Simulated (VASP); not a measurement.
The system is Al3N.

```
CELL_PARAMETERS angstrom
4.87583 0.00000 0.00000
0.00000 4.87583 0.00000
0.00000 0.00000 2.63416
ATOMIC_POSITIONS crystal
Al 0.00000 0.50000 0.50000
Al 0.50000 0.00000 0.50000
Al 0.00000 0.00000 0.50000
N 0.50000 0.50000 0.00000
```

The cell was generated, and may not be a known phase.

```yaml
Program: VASP 6.6.1
Task: relaxation of cell and atoms
Functional: PBE
Potentials_or_basis: VASP PAW PBE potentials, release 64 (Al, N)
Cutoff: 600 eV
k_mesh: 4 × 4 × 7
Occupations: gaussian, width 0.2 eV
Spin: no spin polarisation
```

At the start: pressure 1.9 GPa; volume 15.66 Å³/atom.

Problem. How do energy, volume and symmetry change on relaxing?

Solution. Over 4 steps the energy falls by 10.2 meV/atom and the volume is 15.99 Å³/atom (+2.1 %); space group P4/mmm (No. 123, to 0.1 Å) before and after.

Step by step:
| step | energy change (eV) | largest force (eV/Å) | pressure (GPa) | volume (Å³) |
| --- | --- | --- | --- | --- |
| 1 | 0.0000 | 0.0000 | 1.90 | 62.62 |
| 2 | -0.0396 | 0.0000 | -0.42 | 64.31 |
| 3 | -0.0397 | 0.0000 | -0.53 | 64.40 |
| 4 | -0.0409 | 0.0000 | -0.04 | 63.95 |

Final structure:
```
CELL_PARAMETERS angstrom
4.97077 0.00000 0.00000
0.00000 4.97077 0.00000
0.00000 0.00000 2.58825
ATOMIC_POSITIONS crystal
Al 0.00000 0.50000 0.50000
Al 0.50000 0.00000 0.50000
Al 0.00000 0.00000 0.50000
N 0.50000 0.50000 0.00000
```

Timing: the PBE cell relaxation behind this (4 atoms in its input) took 66 s on one MPI rank of Intel Xeon (Emerald Rapids). The command was `mpirun -np 1 vasp_std > vasp.out`. The host was shared with other jobs.
